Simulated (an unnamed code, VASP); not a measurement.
## One calculation of PbSe, two programs

```
CELL_PARAMETERS angstrom
0.00000 3.08899 3.08899
3.08899 0.00000 3.08899
3.08899 3.08899 0.00000
ATOMIC_POSITIONS crystal
Pb 0.50000 0.50000 0.50000
Se 0.00000 0.00000 0.00000
```

Alike in both runs: task single point; functional r2SCAN; k mesh 10 × 10 × 10; occupations gaussian, width 0.05 eV; no spin polarisation.

|  | VASP | unnamed code |
| --- | --- | --- |
| version | VASP 6.6.1 | unnamed code |
| potentials or method | VASP PAW PBE potentials, release 64 (Pb_d, Se) | scalar-relativistic, plane waves, PAW |
| plane-wave cutoff (eV) | 520 | 500 |
| valence electrons in the cell | 20 | 30 |

```csv
,VASP,unnamed code,unnamed code less VASP
gap on the k mesh at the Fermi level (eV),0.67,0.66,-0.006
least direct gap on the mesh (eV),0.67,0.66,-0.006
pressure (GPa),0.0,0.0,-0.02
```

VASP's potentials were made for PBE, not for r2SCAN. The functional is the same, so the differences come from potentials, cutoffs and numerics. VASP's potentials hold 20 valence electrons a cell and the unnamed code's 30, so a difference there can come from the potentials and not from the codes.

Spin-orbit coupling is off throughout.

Cost of the runs:

|  | VASP | unnamed code |
| --- | --- | --- |
| wall time | not given | 4.6 s |
| run on | 1 core | 2 threads |
| processor | Intel Xeon 6975P-C (Granite Rapids) | Arm Neoverse V1 |
| launch command | `mpirun -np 1 vasp_std > vasp.out` | `dft run input.yaml --threads 2 --pin off --max-ram 2662MiB --backend cpu --events-out ev --progress --plain --runs-dir out` |

Each run was timed once on a host shared with other jobs, which can slow it. A time includes anything else that the run computed. The unnamed code was a development build.
